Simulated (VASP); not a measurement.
# CsCd2 in VASP: further runs

Runs on CsCd2. Level: PBE. Tasks: single point.

All numbers are computed with VASP 6.6.1; they aren't measurements. Logs are shortened: lines on timing, memory, paths and dates and some standing lists are left out, and cuts for length are marked.

### Step 1. The cell of the first run

Symmetry: P6/mmm, No. 191, hexagonal system. Conventional cell: a = 5.287 Å, b = 5.287 Å, c = 5.357 Å, α = 90.00°, β = 90.00°, γ = 120.00°. Within 5.4 Å of Cs (site symmetry 6/mmm) lie 12 Cd at 4.06 Å and 8 Cs at 5.29 to 5.36 Å. Cd (site symmetry -6m2) has 3 Cd at 3.05 Å and 6 Cs at 4.06 Å within 4.1 Å.

The cell was generated, and may not be a known phase.

### Step 2. Single point, PBE

INCAR

```
SYSTEM = CsCd2
ALGO = Normal ; EDIFF = 1E-6
ENCUT = 500 ; GGA = PE
GGA_COMPAT = .FALSE. ; ISIF = 2
ISMEAR = 0 ; LASPH = .TRUE.
LCHARG = .FALSE. ; LREAL = .FALSE.
LWAVE = .FALSE. ; NBANDS = 24
NELM = 120 ; PREC = Accurate
SIGMA = 0.1
```

KPOINTS

```
k-points
0
G
  6 6 4
  0 0 0
```

POSCAR

```
CsCd2
1.0
    5.2873346261      0.0000000000      0.0000000000
   -2.6436673130      4.5789661045      0.0000000000
    0.0000000000      0.0000000000      5.3566152700
Cs Cd
1 2
Direct
    0.0000000000      0.0000000000      0.0000000000
    0.3333333333      0.6666666667      0.5000000000
    0.6666666667      0.3333333333      0.5000000000
```

Potentials or basis: VASP PAW PBE potentials, release 64 (Cs_sv, Cd).

Launch:

```
$ cat potpaw_PBE.64/Cs_sv/POTCAR potpaw_PBE.64/Cd/POTCAR > POTCAR
$ mpirun -np 1 vasp_std > vasp.out
```

OUTCAR:

```text
SYSTEM = CsCd2
   EDIFF = 1E-6
   ENCUT = 500
   GGA = PE
   ISIF = 2
   ISMEAR = 0
   LASPH = .TRUE.
   LREAL = .FALSE.
   NELM = 120
   PREC = Accurate

 ion  position               nearest neighbor table
   1  0.000  0.000  0.000-
   2  0.333  0.667  0.500-   3 3.05   3 3.05   3 3.05
   3  0.667  0.333  0.500-   2 3.05   2 3.05   2 3.05

  LATTYP: Found a hexagonal cell.
 ALAT       =     5.2873346261
 C/A-ratio  =     1.0131031321

  Lattice vectors:

 A1 = (   5.2873346261,   0.0000000000,   0.0000000000)
 A2 = (  -2.6436673130,   4.5789661045,   0.0000000000)
 A3 = (   0.0000000000,   0.0000000000,   5.3566152700)

Analysis of symmetry for initial positions (statically):
=====================================================================
 Subroutine PRICEL returns:
 Original cell was already a primitive cell.

 Routine SETGRP: Setting up the symmetry group for a
 hexagonal supercell.

 Subroutine GETGRP returns: Found 24 space group operations
 (whereof 24 operations were pure point group operations)
 out of a pool of 24 trial point group operations.

The static configuration has the point symmetry D_6h.

Analysis of symmetry for dynamics (positions and initial velocities):
=====================================================================
 Subroutine PRICEL returns:
 Original cell was already a primitive cell.

 Routine SETGRP: Setting up the symmetry group for a
 hexagonal supercell.

 Subroutine GETGRP returns: Found 24 space group operations
 (whereof 24 operations were pure point group operations)
 out of a pool of 24 trial point group operations.

The dynamic configuration has the point symmetry D_6h.

 Subroutine INISYM returns: Found 24 space group operations
 (whereof 24 operations are pure point group operations),
 and found     1 'primitive' translations

----------------------------------------------------------------------------------------

                                     Primitive cell

  volume of cell :     129.6865

  direct lattice vectors                    reciprocal lattice vectors
     5.287334626  0.000000000  0.000000000     0.189131211  0.109194955  0.000000000
    -2.643667313  4.578966105  0.000000000     0.000000000  0.218389911  0.000000000
     0.000000000  0.000000000  5.356615270     0.000000000  0.000000000  0.186685052

  length of vectors
     5.287334626  5.287334626  5.356615270     0.218389911  0.218389911  0.186685052

  position of ions in fractional coordinates (direct lattice)
     0.000000000  0.000000000  0.000000000
     0.333333333  0.666666667  0.500000000
     0.666666667  0.333333333  0.500000000

  ion indices of the primitive-cell ions
   primitive index   ion index
                 1           1
                 2           2
                 3           3

----------------------------------------------------------------------------------------

 KPOINTS: k-points

Automatic generation of k-mesh.
 Grid dimensions read from file:
 generate k-points for:    6    6    4

 Generating k-lattice:

  Cartesian coordinates                     Fractional coordinates (reciprocal lattice)
     0.031521868  0.018199159  0.000000000     0.166666667 -0.000000000  0.000000000
     0.000000000  0.036398318  0.000000000     0.000000000  0.166666667  0.000000000
     0.000000000  0.000000000  0.046671263     0.000000000  0.000000000  0.250000000

  Length of vectors
     0.036398318  0.036398318  0.046671263

  Shift w.r.t. Gamma in fractional coordinates (k-lattice)
     0.000000000  0.000000000  0.000000000

 Subroutine IBZKPT returns following result:
 ===========================================

 Found     21 irreducible k-points:

 Following reciprocal coordinates:
            Coordinates               Weight
  0.000000  0.000000  0.000000      1.000000
  0.166667  0.000000  0.000000      6.000000
  0.333333  0.000000  0.000000      6.000000
  0.500000  0.000000  0.000000      3.000000
  0.166667  0.166667  0.000000      6.000000
  0.333333  0.166667  0.000000     12.000000
[... 13 lines left out ...]
  0.333333  0.166667  0.500000     12.000000
  0.333333  0.333333  0.500000      2.000000
   k-points           NKPTS =     21   k-points in BZ     NKDIM =     21   number of bands    NBANDS=     24
   number of dos      NEDOS =    301   number of ions     NIONS =      3
   total plane-waves  NPLWV =  64000
   dimension x,y,z NGX =    40 NGY =   40 NGZ =   40
   dimension x,y,z NGXF=    80 NGYF=   80 NGZF=   80
   ions per type =               1   2
   NGX,Y,Z   is equivalent  to a cutoff of  12.58, 12.58, 12.41 a.u.
   NGXF,Y,Z  is equivalent  to a cutoff of  25.15, 25.15, 24.83 a.u.
 SYSTEM =  CsCd2
   PREC   = accura    normal or accurate (medium, high low for compatibility)
   ISTART =      0    job   : 0-new  1-cont  2-samecut
   ICHARG =      2    charge: 1-file 2-atom 10-const
   ISPIN  =      1    spin polarized calculation?
   LNONCOLLINEAR =      F non collinear calculations
   LSORBIT =      F    spin-orbit coupling
   LASPH  =      T    aspherical Exc in radial PAW
   ENCUT  =  500.0 eV  36.75 Ry    6.06 a.u.   9.64  9.64  9.77*2*pi/ulx,y,z
   NELM   =    120;   NELMIN=  2; NELMDL= -5     # of ELM steps
   EDIFF  = 0.1E-05   stopping-criterion for ELM
   LREAL  =      F    real-space projection
   EDIFFG = 0.1E-04   stopping-criterion for IOM
   NSW    =      0    number of steps for IOM
   IBRION =     -1    ionic relax: 0-MD 1-quasi-New 2-CG
   NFREE  =      0    steps in history (QN), initial steepest desc. (CG)
   ISIF   =      2    stress and relaxation
   ISYM   =      2    0-nonsym 1-usesym 2-fastsym
   POTIM  = 0.5000    time-step for ionic-motion
   TEBEG  =    0.0;   TEEND  =   0.0 temperature during run
   PSTRESS=    0.0 pullay stress
   NELECT =      33.0000    total number of electrons
   NUPDOWN=      -1.0000    fix difference up-down
   EMIN   =  10.00;   EMAX   =-10.00  energy-range for DOS
   EFERMI =   0.00;   METHOD = LEGACY
   ISMEAR =     0;   SIGMA  =   0.10  broadening in eV -4-tet -1-fermi 0-gaus
   EFERMI_NEDOS =   21; number of points for ismear=-14 and -15
   IALGO  =     38    algorithm
   IMIX   =      4    mixing-type and parameters
     AMIX     =   0.40;   BMIX     =  1.00
     AMIX_MAG =   1.60;   BMIX_MAG =  1.00
  volume/ion in A,a.u.               =      43.23       291.72
  Fermi-wavevector in a.u.,A,eV,Ry     =   1.037404  1.960409 14.642686  1.076207
  Thomas-Fermi vector in A             =   2.171840
   LORBIT       =      0    0 simple, 1 ext, 2 COOP (PROOUT), +10 PAW based schemes
   GGA     = PE    functional components
   LHFCALC =     F    Hartree Fock is set to
   AEXX    =    0.0000 exact exchange contribution
   IVDW    =     0    specifies the selected vdW correction
   LEPSILON=     F    determine dielectric tensor
   LRPA    =     F    only Hartree local field effects (RPA)
 non-spin polarized calculation
 Gauss-broadening in eV      SIGMA  =   0.10
  energy-cutoff  :      500.00
  volume of cell :      129.69
 maximum number of plane-waves:      3326
 NGX is ok and might be reduce to    40
   NGX = 19   NGY = 19   NGZ = 19

 number of electron      33.0000009 magnetization

 Free energy of the ion-electron system (eV)
  ---------------------------------------------------
  ext. energy  EPLUGINS =         0.00000000
  ---------------------------------------------------
  free energy    TOTEN  =        -2.46356795 eV

  energy without entropy =       -2.45104340  energy(sigma->0) =       -2.45730567

 E-fermi :   1.1346     XC(G=0):  -7.9353

 val. band max:        1.1034404272   @ k =   0.1667   0.0000   0.5000
 cond. band min:       1.1519591143   @ k =   0.3333   0.3333   0.5000
 fundamental gap:      0.0485186871
 Fermi energy:         1.1346263438

 k-point     1 :       0.0000    0.0000    0.0000
  band No.  band energies     occupation
      1     -21.5111      2.00000
      2      -8.3476      2.00000
      3      -8.3476      2.00000
      4      -8.3214      2.00000
      5      -7.7715      2.00000
      6      -7.6352      2.00000
[... 16 lines left out ...]
     23       5.8623      0.00000
     24       5.9494      0.00000

 k-point     2 :       0.1667    0.0000    0.0000
  band No.  band energies     occupation
      1     -21.5092      2.00000
      2      -8.4012      2.00000
      3      -8.3534      2.00000
      4      -8.3303      2.00000
      5      -7.7687      2.00000
      6      -7.6647      2.00000
[... 16 lines left out ...]
     23       5.8379      0.00000
     24       5.9541      0.00000

 k-point     3 :       0.3333    0.0000    0.0000
  band No.  band energies     occupation
      1     -21.5053      2.00000
      2      -8.4990      2.00000
      3      -8.3652      2.00000
      4      -8.3524      2.00000
      5      -7.8016      2.00000
      6      -7.7494      2.00000
[... 16 lines left out ...]
     23       5.6523      0.00000
     24       5.8136      0.00000

 k-point     4 :       0.5000    0.0000    0.0000
  band No.  band energies     occupation
      1     -21.5034      2.00000
      2      -8.5441      2.00000
      3      -8.3712      2.00000
      4      -8.3650      2.00000
      5      -7.8336      2.00000
      6      -7.7818      2.00000
[... 16 lines left out ...]
     23       5.7663      0.00000
     24       6.2433      0.00000

 k-point     5 :       0.1667    0.1667    0.0000
  band No.  band energies     occupation
      1     -21.5063      2.00000
      2      -8.4657      2.00000
      3      -8.3722      2.00000
      4      -8.3474      2.00000
      5      -7.8012      2.00000
      6      -7.7097      2.00000
[... 370 lines left out ...]
 k-point    19 :       0.1667    0.1667    0.5000
  band No.  band energies     occupation
      1     -21.5031      2.00000
      2      -8.4724      2.00000
      3      -8.4398      2.00000
      4      -8.3943      2.00000
      5      -7.7963      2.00000
      6      -7.7055      2.00000
[... 16 lines left out ...]
     23       6.3096      0.00000
     24       7.4693      0.00000

 k-point    20 :       0.3333    0.1667    0.5000
  band No.  band energies     occupation
      1     -21.5004      2.00000
      2      -8.4865      2.00000
      3      -8.4584      2.00000
      4      -8.4317      2.00000
      5      -7.8226      2.00000
      6      -7.7390      2.00000
[... 16 lines left out ...]
     23       6.7152      0.00000
     24       6.8349      0.00000

 k-point    21 :       0.3333    0.3333    0.5000
  band No.  band energies     occupation
      1     -21.4995      2.00000
      2      -8.4706      2.00000
      3      -8.4706      2.00000
      4      -8.4618      2.00000
      5      -7.8322      2.00000
      6      -7.7080      2.00000
[... 16 lines left out ...]
     23       6.7351      0.00000
     24       7.2757      0.00000

------------------------ aborting loop because EDIFF is reached ----------------------------------------

  FORCE on cell =-STRESS in cart. coord.  units (eV):
  Direction    XX          YY          ZZ          XY          YZ          ZX
  --------------------------------------------------------------------------------------
  -------------------------------------------------------------------------------------
  Total        0.0765292      0.0765292      0.2078170      0.0000000      0.0000000     -0.0000000
  in kB        0.9454603      0.9454603      2.5674208      0.0000000      0.0000000     -0.0000000
  external PRESSURE =       1.4861138 kB  Pullay stress =       0.0000000 kB

 VOLUME and BASIS-vectors are now :
 -----------------------------------------------------------------------------
  energy-cutoff  :      500.00
  volume of cell :      129.69
      direct lattice vectors                 reciprocal lattice vectors
     5.287334626  0.000000000  0.000000000     0.189131211  0.109194955  0.000000000
    -2.643667313  4.578966105  0.000000000     0.000000000  0.218389911  0.000000000
     0.000000000  0.000000000  5.356615270     0.000000000  0.000000000  0.186685052

 POSITION                                       TOTAL-FORCE (eV/Angst)
 -----------------------------------------------------------------------------------
      0.00000      0.00000      0.00000         0.000000      0.000000      0.000000
     -0.00000      3.05264      2.67831         0.000000      0.000000     -0.000000
      2.64367      1.52632      2.67831        -0.000000      0.000000      0.000000
 -----------------------------------------------------------------------------------
    total drift:                               -0.000000      0.000000      0.000000

  FREE ENERGIE OF THE ION-ELECTRON SYSTEM (eV)
  ---------------------------------------------------
  free  energy   TOTEN  =        -2.4635679489 eV

  energy  without entropy=       -2.4510433980  energy(sigma->0) =       -2.45730567
```

Wall time 40 s (1 thread of Intel Xeon 8481C, shared host); peak memory 0.26 GiB.

Results:

| Quantity | Value |
| --- | --- |
| Free energy | -2.4636 eV |
| Pressure | 0.1 GPa |
| Band gap on the k mesh | zero (an odd number of electrons rules out a gap without spin polarisation) |

Levels at points of the mesh, in eV from the Fermi level:
```tsv
k point	band 14	band 15	band 16	band 17	band 18	band 19
(0.00, 0.00, 0.00)	-8.46	-5.34	1.21	1.21	1.25	1.33
(0.50, 0.00, 0.00)	-8.26	-3.64	-3.03	0.78	1.17	1.40
(0.00, 0.00, 0.50)	-8.44	-4.60	-1.33	1.81	2.01	2.01
(0.50, 0.00, 0.50)	-8.26	-3.86	-2.37	0.26	0.51	0.80
```

Caveat: spin-orbit coupling is left out, which moves the levels of the heavy elements.

### Step 3. Single point, PBE

This run uses another cell than the first one, of 44.12 Å³/atom.

INCAR

```
  PREC = Accurate
  ENCUT = 500
  EDIFF = 1E-6
  ISMEAR = 0
  SIGMA = 0.2
  LREAL = False
  LASPH = True
  NELM = 120
  ALGO = Normal
  ISIF = 2
  LWAVE = False
  LCHARG = False
  GGA = PE
  NBANDS = 24
  GGA_COMPAT = False
```

KPOINTS

```
Automatic mesh
0
Gamma
  5 5 4
```

POSCAR

```
CsCd2
1.0
    5.2575580932     -0.0000000030      0.0000000000
   -2.6287790440      4.5531788721      0.0000000000
    0.0000000000      0.0000000000      5.5288027936
Cs Cd
1 2
Direct
    0.0000000000      0.0000000000      0.5146697845
    0.3333333333      0.6666666667      0.0173825778
    0.6666666667      0.3333333333      0.0173825778
```

Potentials or basis: VASP PAW PBE potentials, release 64 (Cs_sv, Cd).

Launch:

```
$ cat potpaw_PBE.64/Cs_sv/POTCAR potpaw_PBE.64/Cd/POTCAR > POTCAR
$ mpirun -np 1 vasp_std > vasp.out
```

Wall time 28 s (1 thread of Intel Xeon 8481C, shared host); peak memory 0.25 GiB.

It converged, with:

```
Free energy            : -2.5073 eV
Pressure               : 0.0 GPa
Largest force          : 0.014 eV/Å
Band gap on the k mesh : zero (an odd number of electrons rules out a gap without spin polarisation)
```

Forces on the atoms (eV/Å):
```
Cs   0.000  0.000  0.014
Cd   0.000  0.000 -0.007
Cd   0.000  0.000 -0.007
```

Levels at points of the mesh, in eV from the Fermi level:
```
           k point  band 13  band 14  band 15  band 16  band 17  band 18  band 19  band 20
(0.00, 0.00, 0.00)    -8.47    -8.45    -5.34     1.04     1.32     1.32     1.47     1.62
(0.00, 0.00, 0.50)    -8.44    -8.44    -4.69    -1.34     1.89     2.05     2.05     2.99
```

Caveat: spin-orbit coupling is left out, which moves the levels of the heavy elements.

[end of part 1 of 2]

The gap in the log of VASP goes by the Fermi energy; the results here count the filled bands.